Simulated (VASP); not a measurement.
Write the native input for VASP 6.6.1 that does the following.

- Task: single point
- Functional: PBE
- Potentials or basis: VASP PAW PBE potentials, release 64 (Ga_d, As)
- Cutoff: 500 eV
- k mesh: 4 × 4 × 4
- Occupations: gaussian, width 0.01 eV
- Spin: no spin polarisation
- Dipole correction: no
- Further INCAR settings: ALGO = Normal; EDIFF = 1e-06; NBANDS = 16

The structure of GaAs lies in POSCAR:

```
GaAs
1.0
    0.0000000000      2.8330831917      2.8330831917
    2.8330831917      0.0000000000      2.8330831917
    2.8330831917      2.8330831917      0.0000000000
Ga As
1 1
Direct
    0.0000000000      0.0000000000      0.0000000000
    0.2500000000      0.2500000000      0.2500000000
```

One way to write it, as run:

INCAR

```
SYSTEM = GaAs
PREC     = Accurate       ! precision mode
ENCUT    = 500            ! plane-wave cutoff, eV
EDIFF    = 1E-6           ! SCF threshold, eV
ISMEAR   = 0              ! smearing method
SIGMA    = 0.01           ! smearing width, eV
LREAL    = .FALSE.        ! projectors in reciprocal space
LASPH    = .TRUE.         ! aspherical terms in the spheres
NELM     = 120            ! most SCF steps
ALGO     = Normal         ! electronic algorithm
ISIF     = 2              ! what is computed and relaxed
LWAVE    = .FALSE.        ! write WAVECAR
LCHARG   = .FALSE.        ! write CHGCAR
GGA      = PE             ! functional
NBANDS   = 16             ! bands
GGA_COMPAT= .FALSE.
```

KPOINTS

```
Automatic mesh
0
G
  4 4 4
  0 0 0
```

Potentials or basis: VASP PAW PBE potentials, release 64 (Ga_d, As).

The run is started by

```bash
$ cat potpaw_PBE.64/Ga_d/POTCAR potpaw_PBE.64/As/POTCAR > POTCAR
$ mpirun -np 1 vasp_std > vasp.out
```

It gave:

* Pressure: 3.2 GPa
* Band gap on the k mesh: 0.46 eV

Caveat: the k points lie up to 0.48 Å⁻¹ apart; semilocal functionals underestimate gaps, and a narrow one can read as zero.

It took 12 s on 1 thread of Intel(R) Xeon(R) Processor (Emerald Rapids) (shared host), peak memory 0.16 GiB.
